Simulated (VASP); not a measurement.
# TiNb2Te4 (R32) in VASP: single point with PBE

Aim: the single point of TiNb2Te4 with PBE.

All numbers are computed with VASP 6.6.1; they aren't measurements. Logs are shortened: lines on timing, memory, paths and dates and some standing lists are left out, and cuts for length are marked.

### 1 The cell of the first run

Symmetry: R32, No. 155, trigonal system. The conventional cell has a = 8.683 Å, b = 8.683 Å, c = 10.537 Å, α = 90.00°, β = 90.00°, γ = 120.00°. Ti (site symmetry 32) has 2 Nb at 2.62 Å and 6 Te at 3.06 Å within 3.5 Å. Nb (site symmetry 3) has 1 Ti at 2.62 Å and 4 Te at 2.65 Å within 3.5 Å. Within 3.5 Å of Te (site symmetry 2) lie 2 Nb at 2.65 Å and 2 Ti at 3.06 Å. Te (site symmetry 32) has 2 Nb at 2.65 Å within 3.5 Å.

The cell was generated, and may not be a known phase.

### 2 Single point, PBE

INCAR reads:

```
  ALGO = Normal
  EDIFF = 1E-6
  ENCUT = 500
  GGA = PE
  GGA_COMPAT = False
  ISIF = 2
  ISMEAR = 0
  LASPH = True
  LCHARG = True
  LELF = True
  LREAL = False
  LVHAR = True
  LWAVE = False
  NBANDS = 40
  NELM = 120
  PREC = Accurate
  SIGMA = 0.2
```

KPOINTS reads:

```
k-points
0
Gamma
  3 3 3
```

POSCAR reads:

```
TiNb2Te4
1.0
    4.3414355308      2.5065289724      3.5122380359
   -4.3414355308      2.5065289724      3.5122380359
    0.0000000000     -5.0130579448      3.5122380359
Ti Nb Te
1 2 4
Direct
    0.5000000000      0.5000000000      0.5000000000
    0.7486638523      0.7486638523      0.7486638523
    0.2513361477      0.2513361477      0.2513361477
    0.5152117741      0.4847882259      0.0000000000
    0.0000000000      0.5152117741      0.4847882259
    0.4847882259      0.0000000000      0.5152117741
    0.0000000000      0.0000000000      0.0000000000
```

Potentials or basis: VASP PAW PBE potentials, release 64 (Ti_sv, Nb_sv, Te).

Command:

```sh
$ cat potpaw_PBE.64/Ti_sv/POTCAR potpaw_PBE.64/Nb_sv/POTCAR potpaw_PBE.64/Te/POTCAR > POTCAR
$ mpirun -np 1 vasp_std > vasp.out
```

OUTCAR:

```text
EDIFF = 1E-6
   ENCUT = 500
   GGA = PE
   ISIF = 2
   ISMEAR = 0
   LASPH = True
   LREAL = False
   NELM = 120
   PREC = Accurate

 ion  position               nearest neighbor table
   1  0.500  0.500  0.500-   2 2.62   3 2.62   6 3.06   5 3.06   6 3.06   5 3.06   4 3.06   4 3.06

   2  0.749  0.749  0.749-   1 2.62   7 2.65   6 2.65   5 2.65   4 2.65
   3  0.251  0.251  0.251-   1 2.62   7 2.65   5 2.65   6 2.65   4 2.65
   4  0.515  0.485  0.000-   2 2.65   3 2.65   1 3.06   1 3.06
   5  0.000  0.515  0.485-   3 2.65   2 2.65   1 3.06   1 3.06
   6  0.485  0.000  0.515-   2 2.65   3 2.65   1 3.06   1 3.06
   7  0.000  0.000  0.000-   2 2.65   3 2.65

  LATTYP: Found a trigonal (rhomboedric) cell.
 ALAT       =     6.1209938718
 COS(alpha) =    -0.0061270349

  Lattice vectors:

 A1 = (   4.3414355308,   2.5065289724,   3.5122380359)
 A2 = (  -4.3414355308,   2.5065289724,   3.5122380359)
 A3 = (   0.0000000000,  -5.0130579448,   3.5122380359)

Analysis of symmetry for initial positions (statically):
=====================================================================
 Subroutine PRICEL returns:
 Original cell was already a primitive cell.

 Routine SETGRP: Setting up the symmetry group for a
 trigonal (rhombohedral) supercell.

 Subroutine GETGRP returns: Found  6 space group operations
 (whereof  6 operations were pure point group operations)
 out of a pool of 12 trial point group operations.

The static configuration has the point symmetry D_3 .

Analysis of symmetry for dynamics (positions and initial velocities):
=====================================================================
 Subroutine PRICEL returns:
 Original cell was already a primitive cell.

 Routine SETGRP: Setting up the symmetry group for a
 trigonal (rhombohedral) supercell.

 Subroutine GETGRP returns: Found  6 space group operations
 (whereof  6 operations were pure point group operations)
 out of a pool of 12 trial point group operations.

The dynamic configuration has the point symmetry D_3 .

 Subroutine INISYM returns: Found  6 space group operations
 (whereof  6 operations are pure point group operations),
 and found     1 'primitive' translations

----------------------------------------------------------------------------------------

                                     Primitive cell

  volume of cell :     229.3197

  direct lattice vectors                    reciprocal lattice vectors
     4.341435531  2.506528972  3.512238036     0.115169279  0.066493014  0.094906248
    -4.341435531  2.506528972  3.512238036    -0.115169279  0.066493014  0.094906248
     0.000000000 -5.013057945  3.512238036     0.000000000 -0.132986028  0.094906248

  length of vectors
     6.120993872  6.120993872  6.120993872     0.163378333  0.163378333  0.163378333

  position of ions in fractional coordinates (direct lattice)
     0.500000000  0.500000000  0.500000000
     0.748663852  0.748663852  0.748663852
     0.251336148  0.251336148  0.251336148
     0.515211774  0.484788226  0.000000000
     1.000000000  0.515211774  0.484788226
     0.484788226  1.000000000  0.515211774
     0.000000000  0.000000000  0.000000000

  ion indices of the primitive-cell ions
   primitive index   ion index
                 1           1
                 2           2
                 3           3
                 4           4
                 5           5
                 6           6
                 7           7

----------------------------------------------------------------------------------------

 KPOINTS: k-points

Automatic generation of k-mesh.
 Grid dimensions read from file:
 generate k-points for:    3    3    3

 Generating k-lattice:

  Cartesian coordinates                     Fractional coordinates (reciprocal lattice)
     0.038389760  0.022164338  0.031635416     0.333333333  0.000000000 -0.000000000
    -0.038389760  0.022164338  0.031635416     0.000000000  0.333333333 -0.000000000
     0.000000000 -0.044328676  0.031635416    -0.000000000 -0.000000000  0.333333333

  Length of vectors
     0.054459444  0.054459444  0.054459444

  Shift w.r.t. Gamma in fractional coordinates (k-lattice)
     0.000000000  0.000000000  0.000000000

 Subroutine IBZKPT returns following result:
 ===========================================

 Found      6 irreducible k-points:

 Following reciprocal coordinates:
            Coordinates               Weight
  0.000000  0.000000  0.000000      1.000000
  0.333333 -0.000000 -0.000000      6.000000
  0.333333  0.333333 -0.000000      6.000000
 -0.333333  0.333333  0.000000      6.000000
  0.333333  0.333333  0.333333      2.000000
 -0.333333  0.333333  0.333333      6.000000
   k-points           NKPTS =      6   k-points in BZ     NKDIM =      6   number of bands    NBANDS=     40
   number of dos      NEDOS =    301   number of ions     NIONS =      7
   total plane-waves  NPLWV = 110592
   dimension x,y,z NGX =    48 NGY =   48 NGZ =   48
   dimension x,y,z NGXF=    96 NGYF=   96 NGZF=   96
   ions per type =               1   2   4
   NGX,Y,Z   is equivalent  to a cutoff of  13.04, 13.04, 13.04 a.u.
   NGXF,Y,Z  is equivalent  to a cutoff of  26.07, 26.07, 26.07 a.u.
 SYSTEM =  unknown system
   PREC   = accura    normal or accurate (medium, high low for compatibility)
   ISTART =      0    job   : 0-new  1-cont  2-samecut
   ICHARG =      2    charge: 1-file 2-atom 10-const
   ISPIN  =      1    spin polarized calculation?
   LNONCOLLINEAR =      F non collinear calculations
   LSORBIT =      F    spin-orbit coupling
   LASPH  =      T    aspherical Exc in radial PAW
   ENCUT  =  500.0 eV  36.75 Ry    6.06 a.u.  11.16 11.16 11.16*2*pi/ulx,y,z
   NELM   =    120;   NELMIN=  2; NELMDL= -5     # of ELM steps
   EDIFF  = 0.1E-05   stopping-criterion for ELM
   LREAL  =      F    real-space projection
   EDIFFG = 0.1E-04   stopping-criterion for IOM
   NSW    =      0    number of steps for IOM
   IBRION =     -1    ionic relax: 0-MD 1-quasi-New 2-CG
   NFREE  =      0    steps in history (QN), initial steepest desc. (CG)
   ISIF   =      2    stress and relaxation
   ISYM   =      2    0-nonsym 1-usesym 2-fastsym
   POTIM  = 0.5000    time-step for ionic-motion
   TEBEG  =    0.0;   TEEND  =   0.0 temperature during run
   PSTRESS=    0.0 pullay stress
   NELECT =      62.0000    total number of electrons
   NUPDOWN=      -1.0000    fix difference up-down
   EMIN   =  10.00;   EMAX   =-10.00  energy-range for DOS
   EFERMI =   0.00;   METHOD = LEGACY
   ISMEAR =     0;   SIGMA  =   0.20  broadening in eV -4-tet -1-fermi 0-gaus
   EFERMI_NEDOS =   21; number of points for ismear=-14 and -15
   IALGO  =     38    algorithm
   IMIX   =      4    mixing-type and parameters
     AMIX     =   0.40;   BMIX     =  1.00
     AMIX_MAG =   1.60;   BMIX_MAG =  1.00
  volume/ion in A,a.u.               =      32.76       221.08
  Fermi-wavevector in a.u.,A,eV,Ry     =   1.058583  2.000432 15.246665  1.120598
  Thomas-Fermi vector in A             =   2.193898
   LORBIT       =      0    0 simple, 1 ext, 2 COOP (PROOUT), +10 PAW based schemes
   GGA     = PE    functional components
   LHFCALC =     F    Hartree Fock is set to
   AEXX    =    0.0000 exact exchange contribution
   IVDW    =     0    specifies the selected vdW correction
   LEPSILON=     F    determine dielectric tensor
   LRPA    =     F    only Hartree local field effects (RPA)
 non-spin polarized calculation
 Gauss-broadening in eV      SIGMA  =   0.20
  energy-cutoff  :      500.00
  volume of cell :      229.32
 maximum number of plane-waves:      5842
 NGX is ok and might be reduce to    48

 number of electron      62.0000003 magnetization

 Free energy of the ion-electron system (eV)
  ---------------------------------------------------
  ext. energy  EPLUGINS =         0.00000000
  ---------------------------------------------------
  free energy    TOTEN  =       -40.28803383 eV

  energy without entropy =      -40.19684589  energy(sigma->0) =      -40.24243986

 E-fermi :   5.2453     XC(G=0):  -8.9311

 val. band max:        5.0720502346   @ k =  -0.3333   0.3333   0.0000
 cond. band min:       5.2578140144   @ k =   0.3333  -0.0000  -0.0000
 fundamental gap:      0.1857637798
 Fermi energy:         5.2452695777

 k-point     1 :       0.0000    0.0000    0.0000
  band No.  band energies     occupation
      1     -52.0890      2.00000
      2     -50.0536      2.00000
      3     -50.0500      2.00000
      4     -28.5201      2.00000
      5     -28.5201      2.00000
      6     -28.1680      2.00000
[... 32 lines left out ...]
     39       6.9187      0.00000
     40       6.9187      0.00000

 k-point     2 :       0.3333   -0.0000   -0.0000
  band No.  band energies     occupation
      1     -52.0890      2.00000
      2     -50.0533      2.00000
      3     -50.0504      2.00000
      4     -28.5201      2.00000
      5     -28.5201      2.00000
      6     -28.1678      2.00000
[... 32 lines left out ...]
     39       7.1013      0.00000
     40       7.2194      0.00000

 k-point     3 :       0.3333    0.3333   -0.0000
  band No.  band energies     occupation
      1     -52.0890      2.00000
      2     -50.0531      2.00000
      3     -50.0506      2.00000
      4     -28.5201      2.00000
      5     -28.5201      2.00000
      6     -28.1678      2.00000
[... 32 lines left out ...]
     39       7.1572      0.00000
     40       7.4837      0.00000

 k-point     4 :      -0.3333    0.3333    0.0000
  band No.  band energies     occupation
      1     -52.0890      2.00000
      2     -50.0533      2.00000
      3     -50.0504      2.00000
      4     -28.5201      2.00000
      5     -28.5201      2.00000
      6     -28.1678      2.00000
[... 32 lines left out ...]
     39       6.9650      0.00000
     40       6.9701      0.00000

 k-point     5 :       0.3333    0.3333    0.3333
  band No.  band energies     occupation
      1     -52.0891      2.00000
      2     -50.0531      2.00000
      3     -50.0505      2.00000
      4     -28.5201      2.00000
      5     -28.5201      2.00000
      6     -28.1678      2.00000
[... 32 lines left out ...]
     39       7.3069      0.00000
     40       7.3272      0.00000

 k-point     6 :      -0.3333    0.3333    0.3333
  band No.  band energies     occupation
      1     -52.0890      2.00000
      2     -50.0529      2.00000
      3     -50.0507      2.00000
      4     -28.5201      2.00000
      5     -28.5201      2.00000
      6     -28.1677      2.00000
[... 32 lines left out ...]
     39       7.3953      0.00000
     40       7.4430      0.00000

------------------------ aborting loop because EDIFF is reached ----------------------------------------

  FORCE on cell =-STRESS in cart. coord.  units (eV):
  Direction    XX          YY          ZZ          XY          YZ          ZX
  --------------------------------------------------------------------------------------
  -------------------------------------------------------------------------------------
  Total       -0.2232524     -0.2232524     -0.2891644      0.0000000      0.0000000      0.0000000
  in kB       -1.5597879     -1.5597879     -2.0202918      0.0000000      0.0000000      0.0000000
  external PRESSURE =      -1.7132892 kB  Pullay stress =       0.0000000 kB

 VOLUME and BASIS-vectors are now :
 -----------------------------------------------------------------------------
  energy-cutoff  :      500.00
  volume of cell :      229.32
      direct lattice vectors                 reciprocal lattice vectors
     4.341435531  2.506528972  3.512238036     0.115169279  0.066493014  0.094906248
    -4.341435531  2.506528972  3.512238036    -0.115169279  0.066493014  0.094906248
     0.000000000 -5.013057945  3.512238036     0.000000000 -0.132986028  0.094906248

 POSITION                                       TOTAL-FORCE (eV/Angst)
 -----------------------------------------------------------------------------------
      0.00000      0.00000      5.26836        -0.000000      0.000000     -0.000000
      0.00000      0.00000      7.88846        -0.000000      0.000000      0.008618
      0.00000      0.00000      2.64826        -0.000000      0.000000     -0.008618
      0.13208      2.50653      3.51224        -0.043575      0.000000      0.000000
     -2.23676     -1.13888      3.51224         0.021787     -0.037737     -0.000000
      2.10468     -1.36765      3.51224         0.021787      0.037737     -0.000000
      0.00000      0.00000      0.00000        -0.000000      0.000000     -0.000000
 -----------------------------------------------------------------------------------
    total drift:                                0.000001     -0.000000      0.000000

  FREE ENERGIE OF THE ION-ELECTRON SYSTEM (eV)
  ---------------------------------------------------
  free  energy   TOTEN  =       -40.2880338326 eV

  energy  without entropy=      -40.1968458879  energy(sigma->0) =      -40.24243986
```

It used 78 s of CPU time on 1 thread of Intel Xeon 8481C (shared host).

Results:

| Item | Value |
| --- | --- |
| Free energy | -40.2880 eV |
| Pressure | -0.2 GPa |
| Largest force | 0.044 eV/Å |
| Band gap on the k mesh | zero (bands 31 and 32 overlap by 0.33 eV) |

Forces in eV/Å, atoms in the order of the input:
```
Ti   0.000  0.000  0.000
Nb   0.000  0.000  0.009
Nb   0.000  0.000 -0.009
Te  -0.044  0.000  0.000
Te   0.022 -0.038  0.000
Te   0.022  0.038  0.000
Te   0.000  0.000  0.000
```

Caveat: spin-orbit coupling is left out, which moves the levels of the heavy elements.

The gap in the log of VASP goes by the Fermi energy; the results here count the filled bands.